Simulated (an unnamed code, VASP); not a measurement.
Two plane-wave programs on Rb2ZrH4

```
CELL_PARAMETERS angstrom
4.96704 0.00000 0.00000
0.00000 4.96704 0.00000
0.00000 0.00000 6.49620
ATOMIC_POSITIONS crystal
Rb 0.50000 0.00000 0.99838
Rb 0.00000 0.50000 0.99838
Zr 0.00000 0.00000 0.21112
H 0.64655 0.50000 0.31191
H 0.35345 0.50000 0.31191
H 0.50000 0.64655 0.31191
H 0.50000 0.35345 0.31191
```

Alike in both runs: task relaxation of cell and atoms; functional PBE; k mesh 3 × 3 × 2; occupations gaussian, width 0.15 eV; no spin polarisation.

|  | VASP | unnamed code |
| --- | --- | --- |
| version | VASP 6.6.1 | unnamed code |
| potentials or method | VASP PAW PBE potentials, release 64 (Rb_sv, Zr_sv, H), cutoff 600 eV | scalar-relativistic, plane waves, PAW |
| valence electrons in the cell | 34 | 34 |

```tsv
	VASP	unnamed code	unnamed code less VASP
gap on the k mesh at the Fermi level, each at its own relaxed structure (eV)	none	none	-
relaxed volume (Å³/atom)	16.71	16.75	+0.039
relaxed cell length with the largest relative difference (Å)	6.263	6.239	-0.0241
```

A gap of «none» marks a metal or a gap that the smearing closes.

The k mesh is coarse, so the values compare programs but aren't converged. Noted on VASP's run: the volume moved by over 15 %.

How long it took:

- unnamed code: 174 s of wall time on 1 thread of an Intel Xeon at 2.5 GHz (Skylake/Cascade Lake), started by `dft run input.yaml --threads 1 --pin off --max-ram 2560MiB --backend cpu --events-out ev --progress --plain --runs-dir out`.

Each time is that of a single run on a host shared with other jobs, which can slow it. The unnamed code's time covers its whole relaxation, of 12 steps. The unnamed code was a development build. These times show the scale of the cost.
